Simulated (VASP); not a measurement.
# Ni (I4/mmm) in VASP: a series of runs

The runs below take Ni through single point, with PBEsol.

All numbers are computed with VASP 6.6.1; they aren't measurements. Logs are shortened: lines on timing, memory, paths and dates and some standing lists are left out, and cuts for length are marked.

## Step 1: The cell of the first run

The structure is tetragonal, space group I4/mmm (No. 139). Conventional cell: a = 2.546 Å, b = 2.546 Å, c = 2.767 Å, α = 90.00°, β = 90.00°, γ = 90.00°. Ni (site symmetry 4/mmm) has 14 Ni at 2.27 to 2.77 Å within 3.0 Å.

## Step 2: Single point, PBEsol, collinear spin, ferromagnetic start (strain -0.080 along x and y, +0.000 along z)

Input file INCAR:

```
PREC = Accurate
ENCUT = 600
EDIFF = 1E-6
ISMEAR = 0
SIGMA = 0.15
LREAL = False
LASPH = True
NELM = 200
ALGO = Normal
ISIF = 2
LWAVE = False
LCHARG = False
ISPIN = 2
MAGMOM = 0.5
LORBIT = 11
LMAXMIX = 4
GGA = PS
NBANDS = 15
GGA_COMPAT = False
```

Input file KPOINTS:

```
regular mesh
0
Gamma
  24 24 24
```

Input file POSCAR:

```
Ni
1.0
   -1.2730182324      1.2730182324      1.3837154700
    1.2730182324     -1.2730182324      1.3837154700
    1.2730182324      1.2730182324     -1.3837154700
Ni
1
Direct
    0.0000000000      0.0000000000      0.0000000000
```

Potentials or basis: VASP PAW PBE potentials, release 64 (Ni).

Run with:

```
cat potpaw_PBE.64/Ni/POTCAR > POTCAR
mpirun -np 1 vasp_std > vasp.out
```

OUTCAR:

```text
PREC = Accurate
   ENCUT = 600
   EDIFF = 1E-6
   ISMEAR = 0
   LREAL = False
   LASPH = True
   NELM = 200
   ISIF = 2
   ISPIN = 2
   LORBIT = 11
   GGA = PS

 ion  position               nearest neighbor table
   1  0.000  0.000  0.000-

  LATTYP: Found a body centered tetragonal cell.
 ALAT       =     2.5460364648
 C/A-ratio  =     1.0869565217

  Lattice vectors:

 A1 = (  -1.2730182324,   1.2730182324,   1.3837154700)
 A2 = (   1.2730182324,  -1.2730182324,   1.3837154700)
 A3 = (   1.2730182324,   1.2730182324,  -1.3837154700)

Analysis of symmetry for initial positions (statically):
=====================================================================
 Subroutine PRICEL returns:
 Original cell was already a primitive cell.

 Routine SETGRP: Setting up the symmetry group for a
 body centered tetragonal supercell.

 Subroutine GETGRP returns: Found 16 space group operations
 (whereof 16 operations were pure point group operations)
 out of a pool of 16 trial point group operations.

The static configuration has the point symmetry D_4h.

Analysis of symmetry for dynamics (positions and initial velocities):
=====================================================================
 Subroutine PRICEL returns:
 Original cell was already a primitive cell.

 Routine SETGRP: Setting up the symmetry group for a
 body centered tetragonal supercell.

 Subroutine GETGRP returns: Found 16 space group operations
 (whereof 16 operations were pure point group operations)
 out of a pool of 16 trial point group operations.

The dynamic configuration has the point symmetry D_4h.

Analysis of structural, dynamic, and magnetic symmetry:
=====================================================================
 Subroutine PRICEL returns:
 Original cell was already a primitive cell.

 Routine SETGRP: Setting up the symmetry group for a
 body centered tetragonal supercell.

 Subroutine GETGRP returns: Found 16 space group operations
 (whereof 16 operations were pure point group operations)
 out of a pool of 16 trial point group operations.

The overall configuration has the point symmetry D_4h.

 Subroutine INISYM returns: Found 16 space group operations
 (whereof 16 operations are pure point group operations),
 and found     1 'primitive' translations

----------------------------------------------------------------------------------------

                                     Primitive cell

  volume of cell :       8.9697

  direct lattice vectors                    reciprocal lattice vectors
    -1.273018232  1.273018232  1.383715470     0.000000000  0.392767352  0.361345964
     1.273018232 -1.273018232  1.383715470     0.392767352  0.000000000  0.361345964
     1.273018232  1.273018232 -1.383715470     0.392767352  0.392767352  0.000000000

  length of vectors
     2.270642936  2.270642936  2.270642936     0.533701319  0.533701319  0.555456916

  position of ions in fractional coordinates (direct lattice)
     0.000000000  0.000000000  0.000000000

  ion indices of the primitive-cell ions
   primitive index   ion index
                 1           1

----------------------------------------------------------------------------------------

 KPOINTS: regular mesh

Automatic generation of k-mesh.
 Grid dimensions read from file:
 generate k-points for:   24   24   24

 Generating k-lattice:

  Cartesian coordinates                     Fractional coordinates (reciprocal lattice)
     0.000000000  0.016365306  0.015056082     0.041666667  0.000000000 -0.000000000
     0.016365306  0.000000000  0.015056082     0.000000000  0.041666667 -0.000000000
     0.016365306  0.016365306  0.000000000     0.000000000  0.000000000  0.041666667

  Length of vectors
     0.022237555  0.022237555  0.023144038

  Shift w.r.t. Gamma in fractional coordinates (k-lattice)
     0.000000000  0.000000000  0.000000000

 Subroutine IBZKPT returns following result:
 ===========================================

 Found   1063 irreducible k-points:

 Following reciprocal coordinates:
            Coordinates               Weight
  0.000000  0.000000  0.000000      1.000000
  0.041667 -0.000000  0.000000      8.000000
  0.083333 -0.000000  0.000000      8.000000
  0.125000 -0.000000  0.000000      8.000000
  0.166667 -0.000000  0.000000      8.000000
  0.208333 -0.000000  0.000000      8.000000
[... 16 lines left out ...]
  0.416667  0.041667  0.000000     16.000000
  0.458333  0.041667  0.000000     16.000000
 [... further k-points ...]
   k-points           NKPTS =   1063   k-points in BZ     NKDIM =   1063   number of bands    NBANDS=     15
   number of dos      NEDOS =    301   number of ions     NIONS =      1
   total plane-waves  NPLWV =   5832
   dimension x,y,z NGX =    18 NGY =   18 NGZ =   18
   dimension x,y,z NGXF=    36 NGYF=   36 NGZF=   36
   ions per type =               1
   NGX,Y,Z   is equivalent  to a cutoff of  13.18, 13.18, 13.18 a.u.
   NGXF,Y,Z  is equivalent  to a cutoff of  26.36, 26.36, 26.36 a.u.
 SYSTEM =  unknown system
   PREC   = accura    normal or accurate (medium, high low for compatibility)
   ISTART =      0    job   : 0-new  1-cont  2-samecut
   ICHARG =      2    charge: 1-file 2-atom 10-const
   ISPIN  =      2    spin polarized calculation?
   LNONCOLLINEAR =      F non collinear calculations
   LSORBIT =      F    spin-orbit coupling
   LASPH  =      T    aspherical Exc in radial PAW
   ENCUT  =  600.0 eV  44.10 Ry    6.64 a.u.   4.54  4.54  4.54*2*pi/ulx,y,z
   NELM   =    200;   NELMIN=  2; NELMDL= -5     # of ELM steps
   EDIFF  = 0.1E-05   stopping-criterion for ELM
   LREAL  =      F    real-space projection
   EDIFFG = 0.1E-04   stopping-criterion for IOM
   NSW    =      0    number of steps for IOM
   IBRION =     -1    ionic relax: 0-MD 1-quasi-New 2-CG
   NFREE  =      0    steps in history (QN), initial steepest desc. (CG)
   ISIF   =      2    stress and relaxation
   ISYM   =      2    0-nonsym 1-usesym 2-fastsym
   POTIM  = 0.5000    time-step for ionic-motion
   TEBEG  =    0.0;   TEEND  =   0.0 temperature during run
   PSTRESS=    0.0 pullay stress
   NELECT =      10.0000    total number of electrons
   NUPDOWN=      -1.0000    fix difference up-down
   EMIN   =  10.00;   EMAX   =-10.00  energy-range for DOS
   EFERMI =   0.00;   METHOD = LEGACY
   ISMEAR =     0;   SIGMA  =   0.15  broadening in eV -4-tet -1-fermi 0-gaus
   EFERMI_NEDOS =   21; number of points for ismear=-14 and -15
   IALGO  =     38    algorithm
   IMIX   =      4    mixing-type and parameters
     AMIX     =   0.40;   BMIX     =  1.00
     AMIX_MAG =   1.60;   BMIX_MAG =  1.00
  volume/ion in A,a.u.               =       8.97        60.53
  Fermi-wavevector in a.u.,A,eV,Ry     =   1.697525  3.207857 39.206423  2.881591
  Thomas-Fermi vector in A             =   2.778190
   LORBIT       =     11    0 simple, 1 ext, 2 COOP (PROOUT), +10 PAW based schemes
   GGA     = PS    functional components
   LHFCALC =     F    Hartree Fock is set to
   AEXX    =    0.0000 exact exchange contribution
   IVDW    =     0    specifies the selected vdW correction
   LEPSILON=     F    determine dielectric tensor
   LRPA    =     F    only Hartree local field effects (RPA)
 spin polarized calculation
 Gauss-broadening in eV      SIGMA  =   0.15
  energy-cutoff  :      600.00
  volume of cell :        8.97
 maximum number of plane-waves:       313
   NGX =  9   NGY =  9   NGZ =  9

 number of electron      10.0000000 magnetization       0.5000000

 number of electron       9.9999991 magnetization       0.2440066

 Free energy of the ion-electron system (eV)
  ---------------------------------------------------
  ext. energy  EPLUGINS =         0.00000000
  ---------------------------------------------------
  free energy    TOTEN  =        -5.86164461 eV

  energy without entropy =       -5.84330120  energy(sigma->0) =       -5.85247290

 E-fermi :  12.0405     XC(G=0): -14.6191

 val. band max:       12.0400340049   @ k =  -0.4583  -0.4583   0.4167
 cond. band min:      12.0407165062   @ k =  -0.2500   0.4583   0.2083
 fundamental gap:      0.0006825013
 Fermi energy:        12.0404811472

 spin component 1

 k-point     1 :       0.0000    0.0000    0.0000
  band No.  band energies     occupation
      1       1.7229      1.00000
      2       9.2307      1.00000
      3       9.2307      1.00000
      4       9.7607      1.00000
      5      10.8315      1.00000
      6      11.4092      1.00000
      7      39.1884      0.00000
      8      41.1458      0.00000
      9      41.1458      0.00000
     10      46.3642      0.00000
     11      47.5429      0.00000
     12      47.7967      0.00000
     13      48.7460      0.00000
     14      48.7460      0.00000
     15      51.3495      0.00000

 k-point     2 :       0.0417   -0.0000    0.0000
  band No.  band energies     occupation
      1       1.8045      1.00000
      2       9.2302      1.00000
      3       9.2445      1.00000
      4       9.7681      1.00000
      5      10.8178      1.00000
      6      11.3985      1.00000
      7      38.9368      0.00000
      8      40.7308      0.00000
      9      41.0875      0.00000
     10      46.1420      0.00000
     11      46.6580      0.00000
     12      47.8063      0.00000
     13      48.3327      0.00000
     14      50.0892      0.00000
     15      50.7465      0.00000
[... 365 lines left out ...]
      3      10.7641      1.00000
      4      10.7814      1.00000
      5      11.5805      0.99999
      6      12.4943      0.00001
      7      20.9863      0.00000
      8      33.4316      0.00000
      9      36.0202      0.00000
     10      40.3093      0.00000
     11      44.6460      0.00000
     12      49.4423      0.00000
     13      53.6510      0.00000
     14      57.2163      0.00000
     15      60.3030      0.00000

 k-point    24 :       0.4583    0.0417    0.0000
  band No.  band energies     occupation
      1       6.3484      1.00000
      2       8.3806      1.00000
      3      10.7470      1.00000
      4      11.1040      1.00000
      5      11.7302      0.99828
      6      12.7406      0.00000
      7      20.0901      0.00000
      8      33.2740      0.00000
      9      35.7883      0.00000
     10      40.2232      0.00000
     11      44.6412      0.00000
     12      49.0701      0.00000
     13      55.1545      0.00000
     14      57.3409      0.00000
     15      59.2732      0.00000

 [... further k-points ...]

 spin component 2

 k-point     1 :       0.0000    0.0000    0.0000
  band No.  band energies     occupation
      1       1.7329      1.00000
      2       9.5256      1.00000
      3       9.5256      1.00000
      4      10.0369      1.00000
      5      11.0623      1.00000
      6      11.6153      0.99997
      7      39.1675      0.00000
      8      41.1285      0.00000
      9      41.1285      0.00000
     10      46.3668      0.00000
     11      47.5226      0.00000
     12      47.8557      0.00000
     13      48.8335      0.00000
     14      48.8335      0.00000
     15      51.4467      0.00000

 k-point     2 :       0.0417   -0.0000    0.0000
  band No.  band energies     occupation
      1       1.8144      1.00000
      2       9.5248      1.00000
      3       9.5394      1.00000
      4      10.0443      1.00000
      5      11.0483      1.00000
      6      11.6044      0.99998
      7      38.9210      0.00000
      8      40.7169      0.00000
      9      41.0740      0.00000
     10      46.1630      0.00000
     11      46.6771      0.00000
     12      47.8424      0.00000
     13      48.4188      0.00000
     14      50.1396      0.00000
     15      50.8348      0.00000
[... 365 lines left out ...]
      3      10.8733      1.00000
      4      11.0037      1.00000
      5      11.8027      0.98751
      6      12.7742      0.00000
      7      21.1348      0.00000
      8      33.4289      0.00000
      9      36.0787      0.00000
     10      40.3722      0.00000
     11      44.7016      0.00000
     12      49.4590      0.00000
     13      53.6704      0.00000
     14      57.6762      0.00000
     15      60.4825      0.00000

 k-point    24 :       0.4583    0.0417    0.0000
  band No.  band energies     occupation
      1       6.5083      1.00000
      2       8.6402      1.00000
      3      10.9695      1.00000
      4      11.2474      1.00000
      5      11.9296      0.85218
      6      12.9831      0.00000
      7      20.2574      0.00000
      8      33.2697      0.00000
      9      35.8458      0.00000
     10      40.2879      0.00000
     11      44.6980      0.00000
     12      49.0858      0.00000
     13      55.1956      0.00000
     14      57.7149      0.00000
     15      59.5077      0.00000

 [... further k-points ...]

------------------------ aborting loop because EDIFF is reached ----------------------------------------

  FORCE on cell =-STRESS in cart. coord.  units (eV):
  Direction    XX          YY          ZZ          XY          YZ          ZX
  --------------------------------------------------------------------------------------
  -------------------------------------------------------------------------------------
  Total        2.5572868      2.5572868      2.9036223      0.0000000      0.0000000      0.0000000
  in kB      456.7872647    456.7872647    518.6503504      0.0000000      0.0000000      0.0000000
  external PRESSURE =     477.4082933 kB  Pullay stress =       0.0000000 kB

 VOLUME and BASIS-vectors are now :
 -----------------------------------------------------------------------------
  energy-cutoff  :      600.00
  volume of cell :        8.97
      direct lattice vectors                 reciprocal lattice vectors
    -1.273018232  1.273018232  1.383715470     0.000000000  0.392767352  0.361345964
     1.273018232 -1.273018232  1.383715470     0.392767352  0.000000000  0.361345964
     1.273018232  1.273018232 -1.383715470     0.392767352  0.392767352  0.000000000

 POSITION                                       TOTAL-FORCE (eV/Angst)
 -----------------------------------------------------------------------------------
      0.00000      0.00000      0.00000        -0.000000      0.000000     -0.000000
 -----------------------------------------------------------------------------------
    total drift:                                0.000000     -0.000000      0.000000

  FREE ENERGIE OF THE ION-ELECTRON SYSTEM (eV)
  ---------------------------------------------------
  free  energy   TOTEN  =        -5.8616446066 eV

  energy  without entropy=       -5.8433011987  energy(sigma->0) =       -5.85247290

 total charge

# of ion       s       p       d       tot
------------------------------------------
    1        0.588   0.693   8.457   9.737

 magnetization (x)

# of ion       s       p       d       tot
------------------------------------------
    1       -0.002  -0.007   0.249   0.240
```

Wall time 4.1 min (1 thread of Oxide Virtual Turin-like, shared host); peak memory 0.31 GiB.

Results:

```
Free energy                                           : -5.8616 eV
Pressure                                              : 47.7 GPa
Net moment                                            : 0.24 μB per cell
Site moments                                          : Ni +0.24 μB
Valence electrons inside the program's atomic spheres : Ni 9.74
```

Caveat: the cell differs from its parent crystal (strain -0.080 along x and y, +0.000 along z); the stress differs along the axes, from 46 to 52 GPa; the PAW data sets were made with another functional, which shifts forces and pressure a little.

## Step 3: Single point, PBEsol, collinear spin, ferromagnetic start (strain -0.080 along x and y, +0.080 along z)

Input file INCAR:

```
PREC = Accurate ; ENCUT = 600
EDIFF = 1E-6 ; ISMEAR = 0
SIGMA = 0.15 ; LREAL = F
LASPH = T ; NELM = 200
ALGO = Normal ; ISIF = 2
LWAVE = F ; LCHARG = F
ISPIN = 2 ; MAGMOM = 0.5
LORBIT = 11 ; LMAXMIX = 4
GGA = PS ; NBANDS = 15
GGA_COMPAT = F
```

Input file KPOINTS:

```
Automatic mesh
0
Gamma
  24 24 24
```

Input file POSCAR:

```
Ni
1.0
   -1.2730182324      1.2730182324      1.4944127076
    1.2730182324     -1.2730182324      1.4944127076
    1.2730182324      1.2730182324     -1.4944127076
Ni
1
Direct
    0.0000000000      0.0000000000      0.0000000000
```

Potentials or basis: VASP PAW PBE potentials, release 64 (Ni).

Run with:

```
cat potpaw_PBE.64/Ni/POTCAR > POTCAR
mpirun -np 1 vasp_std > vasp.out
```

Run time: 4.1 min. Hardware: 1 thread of Oxide Virtual Turin-like, shared host; peak memory 0.33 GiB.

Results (log left out):

| Item | Value |
| --- | --- |
| Free energy | -6.0407 eV |
| Pressure | 19.7 GPa |
| Net moment | 0.54 μB per cell |
| Site moments | Ni +0.54 μB |
| Valence electrons inside the program's atomic spheres | Ni 9.55 |

Stress tensor (GPa, compression positive):
```
15.82  0.00  0.00
 0.00 15.82  0.00
 0.00  0.00 27.61
```

Levels at points of the mesh, in eV from the Fermi level:
Spin up:
```
           k point  band 2  band 3  band 4  band 5  band 6  band 7  band 8  band 9
(0.00, 0.00, 0.00)   -2.83   -2.83   -2.00   -1.71   -0.78   25.54   28.58   28.58
(0.50, 0.00, 0.00)   -3.30   -1.78   -0.69   -0.34   -0.13    6.84   21.59   23.79
(0.50, 0.50, 0.00)   -4.42   -0.62   -0.54    0.02    1.08    8.70   17.77   18.50
(0.50, 0.50, 0.50)   -4.88   -0.37   -0.21   -0.21    6.28   12.84   12.84   14.02
```
Spin down:
| k point | band 3 | band 4 | band 5 | band 6 | band 7 | band 8 |
| --- | --- | --- | --- | --- | --- | --- |
| (0.00, 0.00, 0.00) | -2.20 | -1.43 | -1.13 | -0.28 | 25.47 | 28.54 |
| (0.50, 0.00, 0.00) | -1.26 | -0.35 | -0.10 | 0.56 | 7.22 | 21.54 |
| (0.50, 0.50, 0.00) | -0.01 | 0.01 | 0.77 | 1.08 | 8.98 | 17.77 |
| (0.50, 0.50, 0.50) | 0.25 | 0.53 | 0.53 | 6.31 | 12.88 | 12.88 |

Caveat: the cell differs from its parent crystal (strain -0.080 along x and y, +0.080 along z); the stress differs along the axes, from 16 to 28 GPa; the PAW data sets were made with another functional, which shifts forces and pressure a little.
